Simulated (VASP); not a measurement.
# BiTe (I4/mmm) in VASP: further runs

The runs below take BiTe through single point, with PBE.

Everything below comes from runs of VASP 6.6.1. Logs are shortened: lines on timing, memory, paths and dates and some standing lists are left out, and cuts for length are marked.

### Step 1. The cell of the first run

The structure is tetragonal, space group I4/mmm (No. 139). Conventional cell: a = 4.644 Å, b = 4.644 Å, c = 6.664 Å, α = 90.00°, β = 90.00°, γ = 90.00°. Bi (site symmetry 4/mmm) has 6 Te at 3.28 to 3.33 Å within 4.3 Å. Te (site symmetry 4/mmm) has 6 Bi at 3.28 to 3.33 Å within 4.3 Å.

### Step 2. Single point, PBE (strain +0.015 along x and y, +0.030 along z)

INCAR reads:

```
PREC     = Accurate       # precision mode
ENCUT    = 520            # plane-wave cutoff, eV
EDIFF    = 1E-7           # SCF threshold, eV
ISMEAR   = 0              # smearing method
SIGMA    = 0.15           # smearing width, eV
LREAL    = False          # projectors in reciprocal space
LASPH    = True           # aspherical terms in the spheres
NELM     = 80             # most SCF steps
ALGO     = Normal         # electronic algorithm
ISIF     = 2              # what is computed and relaxed
LWAVE    = False          # write WAVECAR
LCHARG   = False          # write CHGCAR
GGA      = PE             # functional
NBANDS   = 18             # bands
```

KPOINTS reads:

```
regular mesh
0
Gamma
  14 14 14
```

POSCAR reads:

```
BiTe
1.0
    0.0000000000      3.2835250000      3.3320500000
    3.2835250000      0.0000000000      3.3320500000
    3.2835250000      3.2835250000      0.0000000000
Bi Te
1 1
Direct
    0.0000000000      0.0000000000      0.0000000000
    0.5000000000      0.5000000000      0.5000000000
```

Potentials or basis: VASP PAW PBE potentials, release 64 (Bi_d, Te).

The run is started by

```bash
> cat potpaw_PBE.64/Bi_d/POTCAR potpaw_PBE.64/Te/POTCAR > POTCAR
> mpirun -np 1 vasp_std > vasp.out
```

OUTCAR:

```text
PREC = Accurate
   ENCUT = 520
   EDIFF = 1E-7
   ISMEAR = 0
   LREAL = False
   LASPH = True
   NELM = 80
   ISIF = 2
   GGA = PE

 ion  position               nearest neighbor table
   1  0.000  0.000  0.000-   2 3.28   2 3.28   2 3.28   2 3.28   2 3.33   2 3.33
   2  0.500  0.500  0.500-   1 3.28   1 3.28   1 3.28   1 3.28   1 3.33   1 3.33

  LATTYP: Found a body centered tetragonal cell.
 ALAT       =     4.6436055874
 C/A-ratio  =     1.4351132702

  Lattice vectors:

 A1 = (  -3.2835250000,   0.0000000000,   3.3320500000)
 A2 = (   3.2835250000,   0.0000000000,   3.3320500000)
 A3 = (   0.0000000000,   3.2835250000,  -3.3320500000)

Analysis of symmetry for initial positions (statically):
=====================================================================
 Subroutine PRICEL returns:
 Original cell was already a primitive cell.

 Routine SETGRP: Setting up the symmetry group for a
 body centered tetragonal supercell.

 Subroutine GETGRP returns: Found 16 space group operations
 (whereof 16 operations were pure point group operations)
 out of a pool of 16 trial point group operations.

The static configuration has the point symmetry D_4h.

Analysis of symmetry for dynamics (positions and initial velocities):
=====================================================================
 Subroutine PRICEL returns:
 Original cell was already a primitive cell.

 Routine SETGRP: Setting up the symmetry group for a
 body centered tetragonal supercell.

 Subroutine GETGRP returns: Found 16 space group operations
 (whereof 16 operations were pure point group operations)
 out of a pool of 16 trial point group operations.

The dynamic configuration has the point symmetry D_4h.

 Subroutine INISYM returns: Found 16 space group operations
 (whereof 16 operations are pure point group operations),
 and found     1 'primitive' translations

----------------------------------------------------------------------------------------

                                     Primitive cell

  volume of cell :      71.8492

  direct lattice vectors                    reciprocal lattice vectors
     0.000000000  3.283525000  3.332050000    -0.152275375  0.152275375  0.150057772
     3.283525000  0.000000000  3.332050000     0.152275375 -0.152275375  0.150057772
     3.283525000  3.283525000  0.000000000     0.152275375  0.152275375 -0.150057772

  length of vectors
     4.678043782  4.678043782  4.643605587     0.262474598  0.262474598  0.262474598

  position of ions in fractional coordinates (direct lattice)
     0.000000000  0.000000000  0.000000000
     0.500000000  0.500000000  0.500000000

  ion indices of the primitive-cell ions
   primitive index   ion index
                 1           1
                 2           2

----------------------------------------------------------------------------------------

 KPOINTS: regular mesh

Automatic generation of k-mesh.
 Grid dimensions read from file:
 generate k-points for:   14   14   14

 Generating k-lattice:

  Cartesian coordinates                     Fractional coordinates (reciprocal lattice)
    -0.010876812  0.010876812  0.010718412     0.071428571 -0.000000000  0.000000000
     0.010876812 -0.010876812  0.010718412    -0.000000000  0.071428571  0.000000000
     0.010876812  0.010876812 -0.010718412     0.000000000  0.000000000  0.071428571

  Length of vectors
     0.018748186  0.018748186  0.018748186

  Shift w.r.t. Gamma in fractional coordinates (k-lattice)
     0.000000000  0.000000000  0.000000000

 Subroutine IBZKPT returns following result:
 ===========================================

 Found    244 irreducible k-points:

 Following reciprocal coordinates:
            Coordinates               Weight
  0.000000  0.000000  0.000000      1.000000
  0.071429 -0.000000  0.000000      8.000000
  0.142857 -0.000000  0.000000      8.000000
  0.214286 -0.000000  0.000000      8.000000
  0.285714 -0.000000  0.000000      8.000000
  0.357143 -0.000000  0.000000      8.000000
[... 16 lines left out ...]
  0.214286  0.142857  0.000000      8.000000
  0.285714  0.142857  0.000000      8.000000
 [... further k-points ...]
   k-points           NKPTS =    244   k-points in BZ     NKDIM =    244   number of bands    NBANDS=     18
   number of dos      NEDOS =    301   number of ions     NIONS =      2
   total plane-waves  NPLWV =  46656
   dimension x,y,z NGX =    36 NGY =   36 NGZ =   36
   dimension x,y,z NGXF=    72 NGYF=   72 NGZF=   72
   ions per type =               1   1
   NGX,Y,Z   is equivalent  to a cutoff of  12.79, 12.79, 12.89 a.u.
   NGXF,Y,Z  is equivalent  to a cutoff of  25.59, 25.59, 25.78 a.u.
 SYSTEM =  unknown system
   PREC   = accura    normal or accurate (medium, high low for compatibility)
   ISTART =      0    job   : 0-new  1-cont  2-samecut
   ICHARG =      2    charge: 1-file 2-atom 10-const
   ISPIN  =      1    spin polarized calculation?
   LNONCOLLINEAR =      F non collinear calculations
   LSORBIT =      F    spin-orbit coupling
   LASPH  =      T    aspherical Exc in radial PAW
   ENCUT  =  520.0 eV  38.22 Ry    6.18 a.u.   8.70  8.70  8.63*2*pi/ulx,y,z
   NELM   =     80;   NELMIN=  2; NELMDL= -5     # of ELM steps
   EDIFF  = 0.1E-06   stopping-criterion for ELM
   LREAL  =      F    real-space projection
   EDIFFG = 0.1E-05   stopping-criterion for IOM
   NSW    =      0    number of steps for IOM
   IBRION =     -1    ionic relax: 0-MD 1-quasi-New 2-CG
   NFREE  =      0    steps in history (QN), initial steepest desc. (CG)
   ISIF   =      2    stress and relaxation
   ISYM   =      2    0-nonsym 1-usesym 2-fastsym
   POTIM  = 0.5000    time-step for ionic-motion
   TEBEG  =    0.0;   TEEND  =   0.0 temperature during run
   PSTRESS=    0.0 pullay stress
   NELECT =      21.0000    total number of electrons
   NUPDOWN=      -1.0000    fix difference up-down
   EMIN   =  10.00;   EMAX   =-10.00  energy-range for DOS
   EFERMI =   0.00;   METHOD = LEGACY
   ISMEAR =     0;   SIGMA  =   0.15  broadening in eV -4-tet -1-fermi 0-gaus
   EFERMI_NEDOS =   21; number of points for ismear=-14 and -15
   IALGO  =     38    algorithm
   IMIX   =      4    mixing-type and parameters
     AMIX     =   0.40;   BMIX     =  1.00
     AMIX_MAG =   1.60;   BMIX_MAG =  1.00
  volume/ion in A,a.u.               =      35.92       242.43
  Fermi-wavevector in a.u.,A,eV,Ry     =   1.086444  2.053081 16.059770  1.180360
  Thomas-Fermi vector in A             =   2.222580
   LORBIT       =      0    0 simple, 1 ext, 2 COOP (PROOUT), +10 PAW based schemes
   GGA     = PE    functional components
   LHFCALC =     F    Hartree Fock is set to
   AEXX    =    0.0000 exact exchange contribution
   IVDW    =     0    specifies the selected vdW correction
   LEPSILON=     F    determine dielectric tensor
   LRPA    =     F    only Hartree local field effects (RPA)
 non-spin polarized calculation
 Gauss-broadening in eV      SIGMA  =   0.15
  energy-cutoff  :      520.00
  volume of cell :       71.85
 maximum number of plane-waves:      1960
   NGX = 17   NGY = 17   NGZ = 17

 number of electron      20.9999999 magnetization

 Free energy of the ion-electron system (eV)
  ---------------------------------------------------
  ext. energy  EPLUGINS =         0.00000000
  ---------------------------------------------------
  free energy    TOTEN  =        -7.16161399 eV

  energy without entropy =       -7.14414678  energy(sigma->0) =       -7.15288038

 E-fermi :   5.9546     XC(G=0):  -9.1712

 val. band max:        5.9513160981   @ k =  -0.4286   0.1429   0.0000
 cond. band min:       5.9580414782   @ k =   0.2143   0.0714   0.0000
 fundamental gap:      0.0067253801
 Fermi energy:         5.9546459865

 k-point     1 :       0.0000    0.0000    0.0000
  band No.  band energies     occupation
      1     -17.1883      2.00000
      2     -17.1881      2.00000
      3     -17.1825      2.00000
      4     -17.1825      2.00000
      5     -17.1806      2.00000
      6      -7.1807      2.00000
[... 10 lines left out ...]
     17      11.7493      0.00000
     18      12.5093      0.00000

 k-point     2 :       0.0714   -0.0000    0.0000
  band No.  band energies     occupation
      1     -17.1884      2.00000
      2     -17.1879      2.00000
      3     -17.1824      2.00000
      4     -17.1823      2.00000
      5     -17.1807      2.00000
      6      -7.1386      2.00000
[... 10 lines left out ...]
     17      12.0529      0.00000
     18      12.7624      0.00000

 k-point     3 :       0.1429   -0.0000    0.0000
  band No.  band energies     occupation
      1     -17.1888      2.00000
      2     -17.1875      2.00000
      3     -17.1822      2.00000
      4     -17.1817      2.00000
      5     -17.1807      2.00000
      6      -7.0129      2.00000
[... 10 lines left out ...]
     17      12.8095      0.00000
     18      13.4333      0.00000

 k-point     4 :       0.2143   -0.0000    0.0000
  band No.  band energies     occupation
      1     -17.1894      2.00000
      2     -17.1870      2.00000
      3     -17.1822      2.00000
      4     -17.1808      2.00000
      5     -17.1803      2.00000
      6      -6.8057      2.00000
[... 375 lines left out ...]
      4     -17.1811      2.00000
      5     -17.1811      2.00000
      6      -6.9700      2.00000
[... 10 lines left out ...]
     17      12.3860      0.00000
     18      12.8392      0.00000

 k-point    23 :       0.2143    0.1429    0.0000
  band No.  band energies     occupation
      1     -17.1886      2.00000
      2     -17.1876      2.00000
      3     -17.1830      2.00000
      4     -17.1804      2.00000
      5     -17.1803      2.00000
      6      -6.8271      2.00000
[... 10 lines left out ...]
     17      12.8031      0.00000
     18      13.1967      0.00000

 k-point    24 :       0.2857    0.1429    0.0000
  band No.  band energies     occupation
      1     -17.1883      2.00000
      2     -17.1880      2.00000
      3     -17.1837      2.00000
      4     -17.1796      2.00000
      5     -17.1793      2.00000
      6      -6.6072      2.00000
[... 10 lines left out ...]
     17      13.6061      0.00000
     18      13.9600      0.00000

 [... further k-points ...]

------------------------ aborting loop because EDIFF is reached ----------------------------------------

  FORCE on cell =-STRESS in cart. coord.  units (eV):
  Direction    XX          YY          ZZ          XY          YZ          ZX
  --------------------------------------------------------------------------------------
  -------------------------------------------------------------------------------------
  Total       -0.7087316     -0.7087316     -1.1229053      0.0000000     -0.0000000      0.0000000
  in kB      -15.8041170    -15.8041170    -25.0398412      0.0000000     -0.0000000      0.0000000
  external PRESSURE =     -18.8826917 kB  Pullay stress =       0.0000000 kB

 VOLUME and BASIS-vectors are now :
 -----------------------------------------------------------------------------
  energy-cutoff  :      520.00
  volume of cell :       71.85
      direct lattice vectors                 reciprocal lattice vectors
     0.000000000  3.283525000  3.332050000    -0.152275375  0.152275375  0.150057772
     3.283525000  0.000000000  3.332050000     0.152275375 -0.152275375  0.150057772
     3.283525000  3.283525000  0.000000000     0.152275375  0.152275375 -0.150057772

 POSITION                                       TOTAL-FORCE (eV/Angst)
 -----------------------------------------------------------------------------------
      0.00000      0.00000      0.00000         0.000000     -0.000000      0.000000
      3.28353      3.28353      3.33205        -0.000000      0.000000     -0.000000
 -----------------------------------------------------------------------------------
    total drift:                               -0.000000      0.000000      0.000000

  FREE ENERGIE OF THE ION-ELECTRON SYSTEM (eV)
  ---------------------------------------------------
  free  energy   TOTEN  =        -7.1616139894 eV

  energy  without entropy=       -7.1441467794  energy(sigma->0) =       -7.15288038
```

Wall time 3 min (1 thread of Intel Xeon 8481C, shared host); peak memory 0.44 GiB.

What came out:

```
Free energy            : -7.1616 eV
Pressure               : -1.9 GPa
Band gap on the k mesh : zero (an odd number of electrons rules out a gap without spin polarisation)
```

Levels at points of the mesh, in eV from the Fermi level:
```tsv
k point	band 8	band 9	band 10	band 11	band 12	band 13
(0.00, 0.00, 0.00)	-2.46	-2.46	-2.27	1.82	2.13	2.13
(0.50, 0.00, 0.00)	-1.82	-1.79	-1.60	-0.80	-0.55	-0.53
(0.50, 0.50, 0.00)	-5.23	-3.74	-3.74	2.47	3.35	3.35
(0.50, 0.00, 0.50)	-5.29	-3.84	-3.66	2.44	3.13	3.46
```

Caveat: the cell differs from its parent crystal (strain +0.015 along x and y, +0.030 along z); spin-orbit coupling is left out, which moves the levels of the heavy elements; an odd number of electrons without spin polarisation forces a metal; a magnetic or distorted state may lie lower.

### Step 3. Single point, PBE (strain +0.030 along x and y, +0.015 along z)

INCAR reads:

```
  PREC = Accurate
  ENCUT = 520
  EDIFF = 1E-6
  ISMEAR = 0
  SIGMA = 0.15
  LREAL = False
  LASPH = True
  NELM = 60
  ALGO = Normal
  ISIF = 2
  LWAVE = False
  LCHARG = False
  GGA = PE
  NBANDS = 18
```

KPOINTS is that of step 2.

POSCAR reads:

```
BiTe
1.0
    0.0000000000      3.3320500000      3.2835250000
    3.3320500000      0.0000000000      3.2835250000
    3.3320500000      3.3320500000      0.0000000000
Bi Te
1 1
Direct
    0.0000000000      0.0000000000      0.0000000000
    0.5000000000      0.5000000000      0.5000000000
```

Potentials or basis: VASP PAW PBE potentials, release 64 (Bi_d, Te).

The run is started by

```bash
> cat potpaw_PBE.64/Bi_d/POTCAR potpaw_PBE.64/Te/POTCAR > POTCAR
> mpirun -np 1 vasp_std > vasp.out
```

Run time: 2.9 min. Hardware: 1 thread of Intel Xeon 8481C, shared host; peak memory 0.45 GiB.

It converged, with:

* Free energy: -7.1475 eV
* Pressure: -2.4 GPa
* Band gap on the k mesh: zero (an odd number of electrons rules out a gap without spin polarisation)

Stress tensor (GPa, compression positive):
```
-2.74  0.00  0.00
 0.00 -2.74  0.00
 0.00  0.00 -1.80
```

Levels at points of the mesh, in eV from the Fermi level:
```tsv
k point	band 7	band 8	band 9	band 10	band 11	band 12	band 13	band 14
(0.00, 0.00, 0.00)	-8.39	-2.48	-2.30	-2.30	1.89	1.89	2.20	4.75
(0.50, 0.00, 0.00)	-11.03	-1.78	-1.77	-1.60	-0.79	-0.54	-0.50	7.17
(0.50, 0.50, 0.00)	-10.04	-5.21	-3.69	-3.69	2.49	3.21	3.21	4.57
(0.50, 0.00, 0.50)	-9.90	-5.16	-3.77	-3.59	2.51	3.10	3.43	4.36
```

Caveat: the cell differs from its parent crystal (strain +0.030 along x and y, +0.015 along z); spin-orbit coupling is left out, which moves the levels of the heavy elements; an odd number of electrons without spin polarisation forces a metal; a magnetic or distorted state may lie lower.
